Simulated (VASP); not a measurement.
GaP: single point with LDA

The system is GaP.

```
Ga P
1.0
     0.00000   -2.69565   -2.69565
     0.00000    2.69565   -2.69565
     5.39130    0.00000    0.00000
Ga P
2 2
Cartesian
  2.6957 0.0000 -2.6957
  0.0000 0.0000 0.0000
  1.3478 -1.3478 -4.0435
  4.0435 -1.3478 -1.3478
```

```json
{"Program": "VASP 6.6.1", "Task": "single point", "Functional": "LDA", "Potentials or basis": "VASP PAW LDA potentials, release 64 (Ga_d, P)", "Cutoff": "500 eV", "k mesh": "8 × 8 × 6", "Occupations": "gaussian, width 0.05 eV", "Spin": "no spin polarisation"}
```

The pressure is -0.1 GPa and the band gap on the k mesh is 1.39 eV.

Levels at points of the mesh, in eV from the valence-band top:
```csv
k point,band 14,band 15,band 16,band 17,band 18,band 19,band 20,band 21,band 22,band 23
"(0.00, 0.00, 0.00)",-2.82,-2.82,0.00,0.00,0.00,1.43,1.65,1.91,3.79,3.79
"(0.50, 0.00, 0.00)",-5.56,-3.59,-3.59,-1.27,-1.27,3.10,3.10,5.67,5.67,5.82
"(0.50, 0.50, 0.00)",-6.99,-2.82,-2.82,-2.82,-2.82,1.43,1.43,1.65,1.65,10.70
"(0.00, 0.00, 0.50)",-3.74,-1.78,-1.78,-1.78,-1.78,2.01,2.01,3.65,3.65,6.76
"(0.50, 0.00, 0.50)",-6.90,-1.18,-1.18,-1.18,-1.18,1.62,1.62,4.63,4.63,4.63
"(0.50, 0.50, 0.50)",-6.77,-3.78,-3.78,-3.63,-3.63,4.60,4.60,4.92,4.92,6.01
```

Run time: 81 s on 1 thread of AMD EPYC (Zen 3), on a shared host, peak memory 0.19 GiB.

A k mesh can miss the band edges.
